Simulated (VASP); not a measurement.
# AcC (F-43m) in VASP: a series of runs

AcC is run at these levels: PBE; tasks: single point.

Program: VASP 6.6.1. These are calculated values, not measurements. Logs are shortened: lines on timing, memory, paths and dates and some standing lists are left out, and cuts for length are marked.

## (1) The cell of the first run

Symmetry: F-43m, No. 216, cubic system. The conventional cell has a = 6.186 Å, b = 6.186 Å, c = 6.186 Å, α = 90.00°, β = 90.00°, γ = 90.00°. Ac (site symmetry -43m) has 4 C at 2.68 Å within 3.5 Å. C (site symmetry -43m) has 4 Ac at 2.68 Å within 3.5 Å.

## (2) Single point, PBE

The input, INCAR:

```
SYSTEM = AcC
PREC = Accurate
ENCUT = 520
EDIFF = 1E-7
ISMEAR = 0
SIGMA = 0.05
LREAL = .FALSE.
LASPH = .TRUE.
NELM = 60
ALGO = Normal
ISIF = 2
LWAVE = .FALSE.
LCHARG = .FALSE.
GGA = PE
NBANDS = 14
```

The input, KPOINTS:

```
Automatic mesh
0
G
  6 6 6
  0 0 0
```

The input, POSCAR:

```
AcC
1.0
    0.0000000000      3.0931331702      3.0931331702
    3.0931331702      0.0000000000      3.0931331702
    3.0931331702      3.0931331702      0.0000000000
Ac C
1 1
Direct
    0.0000000000      0.0000000000      0.0000000000
    0.2500000000      0.2500000000      0.2500000000
```

Potentials or basis: VASP PAW PBE potentials, release 64 (Ac, C).

On the command line:

```console
> cat potpaw_PBE.64/Ac/POTCAR potpaw_PBE.64/C/POTCAR > POTCAR
> mpirun -np 1 vasp_std > vasp.out
```

OUTCAR:

```text
SYSTEM = AcC
   PREC = Accurate
   ENCUT = 520
   EDIFF = 1E-7
   ISMEAR = 0
   LREAL = .FALSE.
   LASPH = .TRUE.
   NELM = 60
   ISIF = 2
   GGA = PE

 ion  position               nearest neighbor table
   1  0.000  0.000  0.000-   2 2.68   2 2.68   2 2.68   2 2.68
   2  0.250  0.250  0.250-   1 2.68   1 2.68   1 2.68   1 2.68

  LATTYP: Found a face centered cubic cell.
 ALAT       =     6.1862663404

  Lattice vectors:

 A1 = (   0.0000000000,   3.0931331702,   3.0931331702)
 A2 = (   3.0931331702,   0.0000000000,   3.0931331702)
 A3 = (   3.0931331702,   3.0931331702,   0.0000000000)

Analysis of symmetry for initial positions (statically):
=====================================================================
 Subroutine PRICEL returns:
 Original cell was already a primitive cell.

 Routine SETGRP: Setting up the symmetry group for a
 face centered cubic supercell.

 Subroutine GETGRP returns: Found 24 space group operations
 (whereof 24 operations were pure point group operations)
 out of a pool of 48 trial point group operations.

The static configuration has the point symmetry T_d .

Analysis of symmetry for dynamics (positions and initial velocities):
=====================================================================
 Subroutine PRICEL returns:
 Original cell was already a primitive cell.

 Routine SETGRP: Setting up the symmetry group for a
 face centered cubic supercell.

 Subroutine GETGRP returns: Found 24 space group operations
 (whereof 24 operations were pure point group operations)
 out of a pool of 48 trial point group operations.

The dynamic configuration has the point symmetry T_d .

 Subroutine INISYM returns: Found 24 space group operations
 (whereof 24 operations are pure point group operations),
 and found     1 'primitive' translations

----------------------------------------------------------------------------------------

                                     Primitive cell

  volume of cell :      59.1869

  direct lattice vectors                    reciprocal lattice vectors
     0.000000000  3.093133170  3.093133170    -0.161648391  0.161648391  0.161648391
     3.093133170  0.000000000  3.093133170     0.161648391 -0.161648391  0.161648391
     3.093133170  3.093133170  0.000000000     0.161648391  0.161648391 -0.161648391

  length of vectors
     4.374350880  4.374350880  4.374350880     0.279983226  0.279983226  0.279983226

  position of ions in fractional coordinates (direct lattice)
     0.000000000  0.000000000  0.000000000
     0.250000000  0.250000000  0.250000000

  ion indices of the primitive-cell ions
   primitive index   ion index
                 1           1
                 2           2

----------------------------------------------------------------------------------------

 KPOINTS: Automatic mesh

Automatic generation of k-mesh.
 Grid dimensions read from file:
 generate k-points for:    6    6    6

 Generating k-lattice:

  Cartesian coordinates                     Fractional coordinates (reciprocal lattice)
    -0.026941398  0.026941398  0.026941398     0.166666667  0.000000000  0.000000000
     0.026941398 -0.026941398  0.026941398     0.000000000  0.166666667  0.000000000
     0.026941398  0.026941398 -0.026941398     0.000000000  0.000000000  0.166666667

  Length of vectors
     0.046663871  0.046663871  0.046663871

  Shift w.r.t. Gamma in fractional coordinates (k-lattice)
     0.000000000  0.000000000  0.000000000

 Subroutine IBZKPT returns following result:
 ===========================================

 Found     16 irreducible k-points:

 Following reciprocal coordinates:
            Coordinates               Weight
  0.000000  0.000000  0.000000      1.000000
  0.166667  0.000000  0.000000      8.000000
  0.333333  0.000000  0.000000      8.000000
  0.500000  0.000000  0.000000      4.000000
  0.166667  0.166667  0.000000      6.000000
  0.333333  0.166667  0.000000     24.000000
[... 8 lines left out ...]
 -0.333333  0.333333  0.166667     24.000000
 -0.333333  0.500000  0.166667     12.000000
   k-points           NKPTS =     16   k-points in BZ     NKDIM =     16   number of bands    NBANDS=     14
   number of dos      NEDOS =    301   number of ions     NIONS =      2
   total plane-waves  NPLWV =  46656
   dimension x,y,z NGX =    36 NGY =   36 NGZ =   36
   dimension x,y,z NGXF=    72 NGYF=   72 NGZF=   72
   ions per type =               1   1
   NGX,Y,Z   is equivalent  to a cutoff of  13.68, 13.68, 13.68 a.u.
   NGXF,Y,Z  is equivalent  to a cutoff of  27.36, 27.36, 27.36 a.u.
 SYSTEM =  AcC
   PREC   = accura    normal or accurate (medium, high low for compatibility)
   ISTART =      0    job   : 0-new  1-cont  2-samecut
   ICHARG =      2    charge: 1-file 2-atom 10-const
   ISPIN  =      1    spin polarized calculation?
   LNONCOLLINEAR =      F non collinear calculations
   LSORBIT =      F    spin-orbit coupling
   LASPH  =      T    aspherical Exc in radial PAW
   ENCUT  =  520.0 eV  38.22 Ry    6.18 a.u.   8.13  8.13  8.13*2*pi/ulx,y,z
   NELM   =     60;   NELMIN=  2; NELMDL= -5     # of ELM steps
   EDIFF  = 0.1E-06   stopping-criterion for ELM
   LREAL  =      F    real-space projection
   EDIFFG = 0.1E-05   stopping-criterion for IOM
   NSW    =      0    number of steps for IOM
   IBRION =     -1    ionic relax: 0-MD 1-quasi-New 2-CG
   NFREE  =      0    steps in history (QN), initial steepest desc. (CG)
   ISIF   =      2    stress and relaxation
   ISYM   =      2    0-nonsym 1-usesym 2-fastsym
   POTIM  = 0.5000    time-step for ionic-motion
   TEBEG  =    0.0;   TEEND  =   0.0 temperature during run
   PSTRESS=    0.0 pullay stress
   NELECT =      15.0000    total number of electrons
   NUPDOWN=      -1.0000    fix difference up-down
   EMIN   =  10.00;   EMAX   =-10.00  energy-range for DOS
[... 5 lines left out ...]
     AMIX     =   0.40;   BMIX     =  1.00
     AMIX_MAG =   1.60;   BMIX_MAG =  1.00
  volume/ion in A,a.u.               =      29.59       199.71
  Fermi-wavevector in a.u.,A,eV,Ry     =   1.036008  1.957772 14.603317  1.073314
  Thomas-Fermi vector in A             =   2.170379
   LORBIT       =      0    0 simple, 1 ext, 2 COOP (PROOUT), +10 PAW based schemes
   GGA     = PE    functional components
   LHFCALC =     F    Hartree Fock is set to
   AEXX    =    0.0000 exact exchange contribution
   IVDW    =     0    specifies the selected vdW correction
   LEPSILON=     F    determine dielectric tensor
   LRPA    =     F    only Hartree local field effects (RPA)
 non-spin polarized calculation
 Gauss-broadening in eV      SIGMA  =   0.05
  energy-cutoff  :      520.00
  volume of cell :       59.19
 maximum number of plane-waves:      1639
 NGX is ok and might be reduce to    36
   NGX = 17   NGY = 17   NGZ = 17

 number of electron      15.0000000 magnetization

 Free energy of the ion-electron system (eV)
  ---------------------------------------------------
  ext. energy  EPLUGINS =         0.00000000
  ---------------------------------------------------
  free energy    TOTEN  =       -11.83399210 eV

  energy without entropy =      -11.82948756  energy(sigma->0) =      -11.83173983

 E-fermi :   3.8628     XC(G=0):  -8.9739

 val. band max:        3.8493231885   @ k =   0.5000   0.3333   0.1667
 cond. band min:       3.8871591080   @ k =   0.3333   0.3333   0.0000
 fundamental gap:      0.0378359195
 Fermi energy:         3.8627946611

 k-point     1 :       0.0000    0.0000    0.0000
  band No.  band energies     occupation
      1     -30.1341      2.00000
      2      -9.6992      2.00000
      3      -9.6992      2.00000
      4      -9.6992      2.00000
      5      -4.6589      2.00000
      6       2.7352      2.00000
      7       2.7352      2.00000
      8       2.7352      2.00000
      9       4.6752      0.00000
     10       8.4079      0.00000
     11       8.4079      0.00000
     12       8.9439      0.00000
     13       8.9439      0.00000
     14       8.9439      0.00000

 k-point     2 :       0.1667    0.0000    0.0000
  band No.  band energies     occupation
      1     -30.1259      2.00000
      2      -9.9681      2.00000
      3      -9.7275      2.00000
      4      -9.7275      2.00000
      5      -4.3438      2.00000
      6       2.4764      2.00000
      7       2.8812      2.00000
      8       2.8812      2.00000
      9       5.6018      0.00000
     10       7.8305      0.00000
     11       7.8305      0.00000
     12       8.7068      0.00000
     13       9.7673      0.00000
     14       9.7673      0.00000

 k-point     3 :       0.3333    0.0000    0.0000
  band No.  band energies     occupation
      1     -30.1094      2.00000
      2     -10.4230      2.00000
      3      -9.7830      2.00000
      4      -9.7830      2.00000
      5      -3.8778      2.00000
      6       2.7814      2.00000
      7       3.1267      2.00000
      8       3.1267      2.00000
      9       6.5468      0.00000
     10       7.8067      0.00000
     11       7.8067      0.00000
     12       8.5893      0.00000
     13      10.3278      0.00000
     14      10.3279      0.00000
[... 188 lines left out ...]
 k-point    15 :      -0.3333    0.3333    0.1667
  band No.  band energies     occupation
      1     -30.0929      2.00000
      2     -10.5086      2.00000
      3     -10.1249      2.00000
      4      -9.9229      2.00000
      5      -3.3485      2.00000
      6       2.9017      2.00000
      7       3.1416      2.00000
      8       4.0789      0.00000
      9       5.8874      0.00000
     10       7.5201      0.00000
     11       8.5457      0.00000
     12       9.3584      0.00000
     13      10.2163      0.00000
     14      10.3804      0.00000

 k-point    16 :      -0.3333    0.5000    0.1667
  band No.  band energies     occupation
      1     -30.0901      2.00000
      2     -10.5451      2.00000
      3     -10.1019      2.00000
      4      -9.9916      2.00000
      5      -3.2797      2.00000
      6       2.3789      2.00000
      7       3.6826      2.00000
      8       4.2969      0.00000
      9       5.8001      0.00000
     10       7.4334      0.00000
     11       9.1669      0.00000
     12       9.2435      0.00000
     13      10.3757      0.00000
     14      10.5360      0.00000

------------------------ aborting loop because EDIFF is reached ----------------------------------------

  FORCE on cell =-STRESS in cart. coord.  units (eV):
  Direction    XX          YY          ZZ          XY          YZ          ZX
  --------------------------------------------------------------------------------------
  -------------------------------------------------------------------------------------
  Total       -1.5221915     -1.5221915     -1.5221915      0.0000000      0.0000000     -0.0000000
  in kB      -41.2053908    -41.2053908    -41.2053908      0.0000000      0.0000000     -0.0000000
  external PRESSURE =     -41.2053908 kB  Pullay stress =       0.0000000 kB

 VOLUME and BASIS-vectors are now :
 -----------------------------------------------------------------------------
  energy-cutoff  :      520.00
  volume of cell :       59.19
      direct lattice vectors                 reciprocal lattice vectors
     0.000000000  3.093133170  3.093133170    -0.161648391  0.161648391  0.161648391
     3.093133170  0.000000000  3.093133170     0.161648391 -0.161648391  0.161648391
     3.093133170  3.093133170  0.000000000     0.161648391  0.161648391 -0.161648391

 POSITION                                       TOTAL-FORCE (eV/Angst)
 -----------------------------------------------------------------------------------
      0.00000      0.00000      0.00000        -0.000000      0.000000      0.000000
      1.54657      1.54657      1.54657         0.000000     -0.000000     -0.000000
 -----------------------------------------------------------------------------------
    total drift:                                0.000000      0.000000      0.000000

  FREE ENERGIE OF THE ION-ELECTRON SYSTEM (eV)
  ---------------------------------------------------
  free  energy   TOTEN  =       -11.8339921017 eV

  energy  without entropy=      -11.8294875647  energy(sigma->0) =      -11.83173983
```

It took 24 s on 1 thread of Intel Xeon Platinum 8488C (Sapphire Rapids), shared host; peak memory 0.21 GiB.

What came out:

```yaml
Free_energy: -11.8340 eV
Pressure: -4.1 GPa
Band_gap_on_the_k_mesh: zero (an odd number of electrons rules out a gap without spin polarisation)
```

Caveat: the cell stands under tension; spin-orbit coupling is left out, which moves the levels of the heavy elements; an odd number of electrons without spin polarisation forces a metal; a magnetic or distorted state may lie lower.

## (3) Single point, PBE (28.78 Å³/atom)

This run uses another cell than the first one, of 28.78 Å³/atom.

The input, INCAR:

```
PREC = Accurate
ENCUT = 520
EDIFF = 1E-7
ISMEAR = 0
SIGMA = 0.05
LREAL = False
LASPH = True
NELM = 80
ALGO = Normal
ISIF = 2
LWAVE = False
LCHARG = False
GGA = PE
NBANDS = 14
```

The input, KPOINTS:

```
Automatic mesh
0
Gamma
  6 6 6
```

The input, POSCAR:

```
AcC
1.0
    0.0000000000      3.0646849146      3.0646849146
    3.0646849146      0.0000000000      3.0646849146
    3.0646849146      3.0646849146      0.0000000000
Ac C
1 1
Direct
    0.0000000000      0.0000000000      0.0000000000
    0.2500000000      0.2500000000      0.2500000000
```

Potentials or basis: VASP PAW PBE potentials, release 64 (Ac, C).

On the command line:

```console
> cat potpaw_PBE.64/Ac/POTCAR potpaw_PBE.64/C/POTCAR > POTCAR
> mpirun -np 1 vasp_std > vasp.out
```

OUTCAR:

```text
PREC = Accurate
   ENCUT = 520
   EDIFF = 1E-7
   ISMEAR = 0
   LREAL = False
   LASPH = True
   NELM = 80
   ISIF = 2
   GGA = PE

 ion  position               nearest neighbor table
   1  0.000  0.000  0.000-   2 2.65   2 2.65   2 2.65   2 2.65
   2  0.250  0.250  0.250-   1 2.65   1 2.65   1 2.65   1 2.65

  LATTYP: Found a face centered cubic cell.
 ALAT       =     6.1293698292

  Lattice vectors:

 A1 = (   0.0000000000,   3.0646849146,   3.0646849146)
 A2 = (   3.0646849146,   0.0000000000,   3.0646849146)
 A3 = (   3.0646849146,   3.0646849146,   0.0000000000)

Analysis of symmetry for initial positions (statically):
=====================================================================
 Subroutine PRICEL returns:
 Original cell was already a primitive cell.

 Routine SETGRP: Setting up the symmetry group for a
 face centered cubic supercell.

 Subroutine GETGRP returns: Found 24 space group operations
 (whereof 24 operations were pure point group operations)
 out of a pool of 48 trial point group operations.

The static configuration has the point symmetry T_d .

Analysis of symmetry for dynamics (positions and initial velocities):
=====================================================================
 Subroutine PRICEL returns:
 Original cell was already a primitive cell.

 Routine SETGRP: Setting up the symmetry group for a
 face centered cubic supercell.

 Subroutine GETGRP returns: Found 24 space group operations
 (whereof 24 operations were pure point group operations)
 out of a pool of 48 trial point group operations.

The dynamic configuration has the point symmetry T_d .

 Subroutine INISYM returns: Found 24 space group operations
 (whereof 24 operations are pure point group operations),
 and found     1 'primitive' translations

----------------------------------------------------------------------------------------

                                     Primitive cell

  volume of cell :      57.5688

  direct lattice vectors                    reciprocal lattice vectors
[... 109 lines left out ...]
 non-spin polarized calculation
 Gauss-broadening in eV      SIGMA  =   0.05
  energy-cutoff  :      520.00
  volume of cell :       57.57
 maximum number of plane-waves:      1572
   NGX = 17   NGY = 17   NGZ = 17

 number of electron      15.0000000 magnetization

 Free energy of the ion-electron system (eV)
  ---------------------------------------------------
  ext. energy  EPLUGINS =         0.00000000
  ---------------------------------------------------
  free energy    TOTEN  =       -11.86914608 eV

  energy without entropy =      -11.86480889  energy(sigma->0) =      -11.86697748

 E-fermi :   4.0476     XC(G=0):  -9.0870

 val. band max:        4.0338187766   @ k =   0.5000   0.3333   0.1667
 cond. band min:       4.0742804825   @ k =   0.3333   0.3333   0.0000
 fundamental gap:      0.0404617059
 Fermi energy:         4.0475845339

 k-point     1 :       0.0000    0.0000    0.0000
  band No.  band energies     occupation
      1     -29.8619      2.00000
      2      -9.4244      2.00000
      3      -9.4244      2.00000
      4      -9.4244      2.00000
      5      -4.5234      2.00000
      6       2.8633      2.00000
      7       2.8633      2.00000
      8       2.8633      2.00000
      9       4.8840      0.00000
     10       8.6771      0.00000
     11       8.6771      0.00000
     12       9.1749      0.00000
     13       9.1749      0.00000
     14       9.1749      0.00000
[... 241 lines left out ...]
      1     -29.8113      2.00000
      2     -10.3588      2.00000
      3      -9.8683      2.00000
      4      -9.7475      2.00000
      5      -3.0480      2.00000
      6       2.5169      2.00000
      7       3.8706      2.00000
      8       4.4850      0.00000
      9       6.0453      0.00000
     10       7.6678      0.00000
     11       9.4378      0.00000
     12       9.4930      0.00000
     13      10.6469      0.00000
     14      10.8787      0.00000

------------------------ aborting loop because EDIFF is reached ----------------------------------------

  FORCE on cell =-STRESS in cart. coord.  units (eV):
  Direction    XX          YY          ZZ          XY          YZ          ZX
  --------------------------------------------------------------------------------------
  -------------------------------------------------------------------------------------
  Total       -1.0198890     -1.0198890     -1.0198890      0.0000000      0.0000000      0.0000000
  in kB      -28.3841574    -28.3841574    -28.3841574      0.0000000      0.0000000      0.0000000
  external PRESSURE =     -28.3841574 kB  Pullay stress =       0.0000000 kB

 VOLUME and BASIS-vectors are now :
 -----------------------------------------------------------------------------
  energy-cutoff  :      520.00
  volume of cell :       57.57
      direct lattice vectors                 reciprocal lattice vectors
     0.000000000  3.064684915  3.064684915    -0.163148909  0.163148909  0.163148909
     3.064684915  0.000000000  3.064684915     0.163148909 -0.163148909  0.163148909
     3.064684915  3.064684915  0.000000000     0.163148909  0.163148909 -0.163148909

 POSITION                                       TOTAL-FORCE (eV/Angst)
 -----------------------------------------------------------------------------------
      0.00000      0.00000      0.00000        -0.000000     -0.000000     -0.000000
      1.53234      1.53234      1.53234         0.000000      0.000000      0.000000
 -----------------------------------------------------------------------------------
    total drift:                                0.000000      0.000000      0.000000

  FREE ENERGIE OF THE ION-ELECTRON SYSTEM (eV)
  ---------------------------------------------------
  free  energy   TOTEN  =       -11.8691460751 eV

  energy  without entropy=      -11.8648088921  energy(sigma->0) =      -11.86697748
```

stdout:

```text
POSCAR found type information on POSCAR AcC
 POSCAR found :  2 types and       2 ions
 scaLAPACK will be used
 LDA part: xc-table for (Slater+PW92), standard interpolation
 POSCAR, INCAR and KPOINTS ok, starting setup
 FFT: planning ... GRIDC
 FFT: planning ... GRID_SOFT
 FFT: planning ... GRID
 WAVECAR not read
 entering main loop
```

It took 15 s on 1 thread of Intel Xeon Platinum 8488C (Sapphire Rapids), shared host; peak memory 0.18 GiB.

Results:

```yaml
Free_energy: -11.8691 eV
Pressure: -2.8 GPa
Band_gap_on_the_k_mesh: zero (an odd number of electrons rules out a gap without spin polarisation)
```

Levels at points of the mesh, in eV from the Fermi level:
```tsv
k point	band 5	band 6	band 7	band 8	band 9	band 10	band 11	band 12
(0.00, 0.00, 0.00)	-8.57	-1.18	-1.18	-1.18	0.84	4.63	4.63	5.13
(0.50, 0.00, 0.00)	-7.57	-0.68	-0.68	-0.48	2.77	4.22	4.44	4.44
(0.50, 0.50, 0.00)	-7.18	-2.13	0.58	0.58	1.99	3.77	5.89	5.89
```

Caveat: spin-orbit coupling is left out, which moves the levels of the heavy elements; an odd number of electrons without spin polarisation forces a metal; a magnetic or distorted state may lie lower.

(Continued in part 2 of 2.)

The gap in the log of VASP goes by the Fermi energy; the results here count the filled bands.